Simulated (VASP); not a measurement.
# Y (Pm-3m) in VASP: a series of runs

The runs below take Y through single point, with r2SCAN.

All numbers are computed with VASP 6.6.1; they aren't measurements. Logs are shortened: lines on timing, memory, paths and dates and some standing lists are left out, and cuts for length are marked.

## Step 1: The cell of the first run

It takes space group Pm-3m (No. 221, cubic). The conventional cell has a = 3.262 Å, b = 3.262 Å, c = 3.262 Å, α = 90.00°, β = 90.00°, γ = 90.00°. Within 4.3 Å of Y (site symmetry m-3m) lie 6 Y at 3.26 Å.

This isn't the form of Y at room conditions, which is hcp.

## Step 2: Single point, r2SCAN

Input file POSCAR:

```
Y
1.0
    3.2615687473      0.0000000000      0.0000000000
    0.0000000000      3.2615687473      0.0000000000
    0.0000000000      0.0000000000      3.2615687473
Y
1
Direct
    0.0000000000      0.0000000000      0.0000000000
```

Input file INCAR.step1:

```
SYSTEM = Y
  ALGO = Normal
  EDIFF = 1E-4
  ENCUT = 520
  GGA = PE
  ISMEAR = 0
  LASPH = .True.
  LCHARG = .False.
  LREAL = .False.
  LWAVE = .True.
  NBANDS = 12
  NELM = 60
  PREC = Accurate
  SIGMA = 0.05
```

Input file INCAR.step2:

```
SYSTEM = Y
  ALGO = Normal
  EDIFF = 1E-7
  ENCUT = 520
  ISIF = 2
  ISMEAR = 0
  ISTART = 1
  LASPH = .True.
  LCHARG = .False.
  LMIXTAU = .True.
  LREAL = .False.
  LWAVE = .False.
  METAGGA = R2SCAN
  NBANDS = 12
  NELM = 60
  PREC = Accurate
  SIGMA = 0.05
```

Input file KPOINTS:

```
k-points
0
Gamma
  13 13 13
  0 0 0
```

Potentials or basis: VASP PAW PBE potentials, release 64 (Y_sv).

Launch:

```bash
$ cat potpaw_PBE.64/Y_sv/POTCAR > POTCAR
$ cp INCAR.step1 INCAR
$ mpirun -np 1 vasp_std > vasp.out
$ cp INCAR.step2 INCAR
$ mpirun -np 1 vasp_std > vasp.out
```

OUTCAR:

```text
SYSTEM = Y
   EDIFF = 1E-7
   ENCUT = 520
   ISIF = 2
   ISMEAR = 0
   ISTART = 1
   LASPH = .True.
   LREAL = .False.
   METAGGA = R2SCAN
   NELM = 60
   PREC = Accurate

 ion  position               nearest neighbor table
   1  0.000  0.000  0.000-

  LATTYP: Found a simple cubic cell.
 ALAT       =     3.2615687473

  Lattice vectors:

 A1 = (   3.2615687473,   0.0000000000,   0.0000000000)
 A2 = (   0.0000000000,   3.2615687473,   0.0000000000)
 A3 = (   0.0000000000,   0.0000000000,   3.2615687473)

Analysis of symmetry for initial positions (statically):
=====================================================================
 Subroutine PRICEL returns:
 Original cell was already a primitive cell.

 Routine SETGRP: Setting up the symmetry group for a
 simple cubic supercell.

 Subroutine GETGRP returns: Found 48 space group operations
 (whereof 48 operations were pure point group operations)
 out of a pool of 48 trial point group operations.

The static configuration has the point symmetry O_h .

Analysis of symmetry for dynamics (positions and initial velocities):
=====================================================================
 Subroutine PRICEL returns:
 Original cell was already a primitive cell.

 Routine SETGRP: Setting up the symmetry group for a
 simple cubic supercell.

 Subroutine GETGRP returns: Found 48 space group operations
 (whereof 48 operations were pure point group operations)
 out of a pool of 48 trial point group operations.

The dynamic configuration has the point symmetry O_h .

 Subroutine INISYM returns: Found 48 space group operations
 (whereof 48 operations are pure point group operations),
 and found     1 'primitive' translations

----------------------------------------------------------------------------------------

                                     Primitive cell

  volume of cell :      34.6960

  direct lattice vectors                    reciprocal lattice vectors
     3.261568747  0.000000000  0.000000000     0.306600927  0.000000000  0.000000000
     0.000000000  3.261568747  0.000000000     0.000000000  0.306600927  0.000000000
     0.000000000  0.000000000  3.261568747     0.000000000  0.000000000  0.306600927

  length of vectors
     3.261568747  3.261568747  3.261568747     0.306600927  0.306600927  0.306600927

  position of ions in fractional coordinates (direct lattice)
     0.000000000  0.000000000  0.000000000

  ion indices of the primitive-cell ions
   primitive index   ion index
                 1           1

[... 82 lines left out ...]
   NELECT =      11.0000    total number of electrons
   NUPDOWN=      -1.0000    fix difference up-down
   EMIN   =  10.00;   EMAX   =-10.00  energy-range for DOS
   EFERMI =   0.00;   METHOD = LEGACY
   ISMEAR =     0;   SIGMA  =   0.05  broadening in eV -4-tet -1-fermi 0-gaus
   EFERMI_NEDOS =   21; number of points for ismear=-14 and -15
   IALGO  =     38    algorithm
   IMIX   =      4    mixing-type and parameters
     AMIX     =   0.40;   BMIX     =  1.00
     AMIX_MAG =   1.60;   BMIX_MAG =  1.00
  volume/ion in A,a.u.               =      34.70       234.14
  Fermi-wavevector in a.u.,A,eV,Ry     =   1.116296  2.109493 16.954434  1.246116
  Thomas-Fermi vector in A             =   2.252908
   LORBIT       =      0    0 simple, 1 ext, 2 COOP (PROOUT), +10 PAW based schemes
   METAGGA = R2SCAN    functional components
   LHFCALC =     F    Hartree Fock is set to
   AEXX    =    0.0000 exact exchange contribution
   IVDW    =     0    specifies the selected vdW correction
   LEPSILON=     F    determine dielectric tensor
   LRPA    =     F    only Hartree local field effects (RPA)
 non-spin polarized calculation
 Gauss-broadening in eV      SIGMA  =   0.05
  energy-cutoff  :      520.00
  volume of cell :       34.70
 maximum number of plane-waves:       949
   NGX = 13   NGY = 13   NGZ = 13

 number of electron      10.9999998 magnetization

 Free energy of the ion-electron system (eV)
  ---------------------------------------------------
  ext. energy  EPLUGINS =         0.00000000
  ---------------------------------------------------
  free energy    TOTEN  =       -19.40946388 eV

  energy without entropy =      -19.40589586  energy(sigma->0) =      -19.40767987

 E-fermi :   2.9013     XC(G=0):  -9.7999

 val. band max:        2.8885443132   @ k =   0.3077   0.3077   0.0769
 cond. band min:       2.9117292575   @ k =   0.4615   0.3846   0.0000
 fundamental gap:      0.0231849443
 Fermi energy:         2.9012899052

 k-point     1 :       0.0000    0.0000    0.0000
  band No.  band energies     occupation
      1     -41.7988      2.00000
      2     -20.7859      2.00000
      3     -20.7859      2.00000
      4     -20.7859      2.00000
      5      -1.9135      2.00000
      6       2.2919      2.00000
      7       2.2919      2.00000
      8       8.3259      0.00000
      9       8.3259      0.00000
     10       8.3259      0.00000
     11      13.4702      0.00000
     12      13.4702      0.00000
[... 331 lines left out ...]
 k-point    24 :       0.3846    0.3077    0.0000
  band No.  band energies     occupation
      1     -41.6897      2.00000
      2     -21.3549      2.00000
      3     -21.2025      2.00000
      4     -20.6864      2.00000
      5       1.1691      2.00000
      6       2.6237      2.00000
      7       4.8614      0.00000
      8       5.6765      0.00000
      9       6.3621      0.00000
     10       6.8843      0.00000
     11      10.5473      0.00000
     12      13.1344      0.00000

 [... further k-points ...]

------------------------ aborting loop because EDIFF is reached ----------------------------------------

  FORCE on cell =-STRESS in cart. coord.  units (eV):
  Direction    XX          YY          ZZ          XY          YZ          ZX
  --------------------------------------------------------------------------------------
  -------------------------------------------------------------------------------------
  Total        0.0172430      0.0172430      0.0172430      0.0000000      0.0000000      0.0000000
  in kB        0.7962399      0.7962399      0.7962399      0.0000000      0.0000000      0.0000000
  external PRESSURE =       0.7962399 kB  Pullay stress =       0.0000000 kB

 VOLUME and BASIS-vectors are now :
 -----------------------------------------------------------------------------
  energy-cutoff  :      520.00
  volume of cell :       34.70
      direct lattice vectors                 reciprocal lattice vectors
     3.261568747  0.000000000  0.000000000     0.306600927  0.000000000  0.000000000
     0.000000000  3.261568747  0.000000000     0.000000000  0.306600927  0.000000000
     0.000000000  0.000000000  3.261568747     0.000000000  0.000000000  0.306600927

 POSITION                                       TOTAL-FORCE (eV/Angst)
 -----------------------------------------------------------------------------------
      0.00000      0.00000      0.00000         0.000000      0.000000      0.000000
 -----------------------------------------------------------------------------------
    total drift:                                0.000000     -0.000000     -0.000000

  FREE ENERGIE OF THE ION-ELECTRON SYSTEM (eV)
  ---------------------------------------------------
  free  energy   TOTEN  =       -19.4094638803 eV

  energy  without entropy=      -19.4058958628  energy(sigma->0) =      -19.40767987
```

Run time: 94 s. Hardware: 1 thread of AMD EPYC 9R45 (Zen 5), shared host; peak memory 0.15 GiB.

What came out:

```yaml
Free_energy: -19.4095 eV
Pressure: 0.1 GPa
Band_gap_on_the_k_mesh: zero (an odd number of electrons rules out a gap without spin polarisation)
```

Caveat: the PAW data sets were made with another functional, which shifts forces and pressure a little.

## Step 3: Single point, r2SCAN

This run uses another cell than the first one, of 35.04 Å³/atom.

Input file POSCAR:

```
Y
1.0
    3.2724046035      0.0000000000      0.0000000000
    0.0000000000      3.2724046035      0.0000000000
    0.0000000000      0.0000000000      3.2724046035
Y
1
Direct
    0.0000000000      0.0000000000      0.0000000000
```

Input file INCAR.step1:

```
PREC = Accurate ; ENCUT = 520
ISMEAR = 0 ; SIGMA = 0.05
LREAL = False ; LASPH = True
NELM = 80 ; NBANDS = 12
GGA = PE ; ALGO = Normal
EDIFF = 1E-4 ; LWAVE = True
LCHARG = False
```

Input file INCAR.step2:

```
PREC = Accurate ; ENCUT = 520
EDIFF = 1E-7 ; ISMEAR = 0
SIGMA = 0.05 ; LREAL = False
LASPH = True ; NELM = 80
ALGO = Normal ; ISIF = 2
LWAVE = False ; LCHARG = True
METAGGA = R2SCAN ; LMIXTAU = True
LELF = True ; LVHAR = True
NBANDS = 12 ; ISTART = 1
```

Input file KPOINTS:

```
Automatic mesh
0
Gamma
  13 13 13
```

Potentials or basis: VASP PAW PBE potentials, release 64 (Y_sv).

Launch:

```bash
$ cat potpaw_PBE.64/Y_sv/POTCAR > POTCAR
$ cp INCAR.step1 INCAR
$ mpirun -np 1 vasp_std > vasp.out
$ cp INCAR.step2 INCAR
$ mpirun -np 1 vasp_std > vasp.out
```

OUTCAR:

```text
PREC = Accurate
   ENCUT = 520
   EDIFF = 1E-7
   ISMEAR = 0
   LREAL = False
   LASPH = True
   NELM = 80
   ISIF = 2
   METAGGA = R2SCAN
   ISTART = 1

 ion  position               nearest neighbor table
   1  0.000  0.000  0.000-

  LATTYP: Found a simple cubic cell.
 ALAT       =     3.2724046035

  Lattice vectors:

 A1 = (   3.2724046035,   0.0000000000,   0.0000000000)
 A2 = (   0.0000000000,   3.2724046035,   0.0000000000)
 A3 = (   0.0000000000,   0.0000000000,   3.2724046035)

Analysis of symmetry for initial positions (statically):
=====================================================================
 Subroutine PRICEL returns:
 Original cell was already a primitive cell.

 Routine SETGRP: Setting up the symmetry group for a
 simple cubic supercell.

 Subroutine GETGRP returns: Found 48 space group operations
 (whereof 48 operations were pure point group operations)
 out of a pool of 48 trial point group operations.

The static configuration has the point symmetry O_h .

Analysis of symmetry for dynamics (positions and initial velocities):
=====================================================================
 Subroutine PRICEL returns:
 Original cell was already a primitive cell.

 Routine SETGRP: Setting up the symmetry group for a
 simple cubic supercell.

 Subroutine GETGRP returns: Found 48 space group operations
 (whereof 48 operations were pure point group operations)
 out of a pool of 48 trial point group operations.

The dynamic configuration has the point symmetry O_h .

 Subroutine INISYM returns: Found 48 space group operations
 (whereof 48 operations are pure point group operations),
 and found     1 'primitive' translations

----------------------------------------------------------------------------------------

                                     Primitive cell

[... 113 lines left out ...]
   METAGGA = R2SCAN    functional components
   LHFCALC =     F    Hartree Fock is set to
   AEXX    =    0.0000 exact exchange contribution
   IVDW    =     0    specifies the selected vdW correction
   LEPSILON=     F    determine dielectric tensor
   LRPA    =     F    only Hartree local field effects (RPA)
 non-spin polarized calculation
 Gauss-broadening in eV      SIGMA  =   0.05
  energy-cutoff  :      520.00
  volume of cell :       35.04
 maximum number of plane-waves:       957
   NGX = 13   NGY = 13   NGZ = 13

 number of electron      10.9999998 magnetization

 Free energy of the ion-electron system (eV)
  ---------------------------------------------------
  ext. energy  EPLUGINS =         0.00000000
  ---------------------------------------------------
  free energy    TOTEN  =       -19.40935247 eV

  energy without entropy =      -19.40583325  energy(sigma->0) =      -19.40759286

 E-fermi :   2.8529     XC(G=0):  -9.7602

 val. band max:        2.8519335795   @ k =   0.4615   0.3846   0.0000
 cond. band min:       2.8687265836   @ k =   0.2308   0.2308   0.0000
 fundamental gap:      0.0167930041
 Fermi energy:         2.8528542637

 k-point     1 :       0.0000    0.0000    0.0000
  band No.  band energies     occupation
      1     -41.8651      2.00000
      2     -20.8603      2.00000
      3     -20.8603      2.00000
      4     -20.8603      2.00000
      5      -1.9493      2.00000
      6       2.2543      2.00000
      7       2.2543      2.00000
      8       8.2261      0.00000
      9       8.2261      0.00000
     10       8.2261      0.00000
     11      13.3487      0.00000
     12      13.3487      0.00000
[... 331 lines left out ...]
 k-point    24 :       0.3846    0.3077    0.0000
  band No.  band energies     occupation
      1     -41.7601      2.00000
      2     -21.4130      2.00000
      3     -21.2650      2.00000
      4     -20.7639      2.00000
      5       1.1323      2.00000
      6       2.5719      2.00000
      7       4.7833      0.00000
      8       5.5920      0.00000
      9       6.2878      0.00000
     10       6.8034      0.00000
     11      10.4308      0.00000
     12      13.0014      0.00000

 [... further k-points ...]

------------------------ aborting loop because EDIFF is reached ----------------------------------------

  FORCE on cell =-STRESS in cart. coord.  units (eV):
  Direction    XX          YY          ZZ          XY          YZ          ZX
  --------------------------------------------------------------------------------------
  -------------------------------------------------------------------------------------
  Total       -0.0321872     -0.0321872     -0.0321872      0.0000000      0.0000000      0.0000000
  in kB       -1.4716080     -1.4716080     -1.4716080      0.0000000      0.0000000      0.0000000
  external PRESSURE =      -1.4716080 kB  Pullay stress =       0.0000000 kB

 VOLUME and BASIS-vectors are now :
 -----------------------------------------------------------------------------
  energy-cutoff  :      520.00
  volume of cell :       35.04
      direct lattice vectors                 reciprocal lattice vectors
     3.272404604  0.000000000  0.000000000     0.305585684  0.000000000  0.000000000
     0.000000000  3.272404604  0.000000000     0.000000000  0.305585684  0.000000000
     0.000000000  0.000000000  3.272404604     0.000000000  0.000000000  0.305585684

 POSITION                                       TOTAL-FORCE (eV/Angst)
 -----------------------------------------------------------------------------------
      0.00000      0.00000      0.00000         0.000000      0.000000      0.000000
 -----------------------------------------------------------------------------------
    total drift:                                0.000000     -0.000000      0.000000

  FREE ENERGIE OF THE ION-ELECTRON SYSTEM (eV)
  ---------------------------------------------------
  free  energy   TOTEN  =       -19.4093524742 eV

  energy  without entropy=      -19.4058332547  energy(sigma->0) =      -19.40759286
```

OUTCAR.step1:

```text
PREC = Accurate
   ENCUT = 520
   ISMEAR = 0
   LREAL = False
   LASPH = True
   NELM = 80
[... 574 lines left out ...]

 POSITION                                       TOTAL-FORCE (eV/Angst)
 -----------------------------------------------------------------------------------
      0.00000      0.00000      0.00000         0.000000      0.000000      0.000000
 -----------------------------------------------------------------------------------
    total drift:                                0.000000      0.000000     -0.000000

  FREE ENERGIE OF THE ION-ELECTRON SYSTEM (eV)
  ---------------------------------------------------
  free  energy   TOTEN  =        -5.6383345799 eV

  energy  without entropy=       -5.6354070838  energy(sigma->0) =       -5.63687083
```

It took 87 s on 1 thread of AMD EPYC 9R45 (Zen 5), shared host; peak memory 0.15 GiB.

Results:

| Item | Value |
| --- | --- |
| Free energy | -19.4094 eV |
| Pressure | -0.1 GPa |
| Band gap on the k mesh | zero (an odd number of electrons rules out a gap without spin polarisation) |

Levels at points of the mesh, in eV from the Fermi level:
| k point | band 1 | band 2 | band 3 | band 4 | band 5 | band 6 | band 7 | band 8 | band 9 | band 10 |
| --- | --- | --- | --- | --- | --- | --- | --- | --- | --- | --- |
| (0.00, 0.00, 0.00) | -44.72 | -23.71 | -23.71 | -23.71 | -4.80 | -0.60 | -0.60 | 5.37 | 5.37 | 5.37 |

Caveat: the PAW data sets were made with another functional, which shifts forces and pressure a little.

The gap in the log of VASP goes by the Fermi energy; the results here count the filled bands.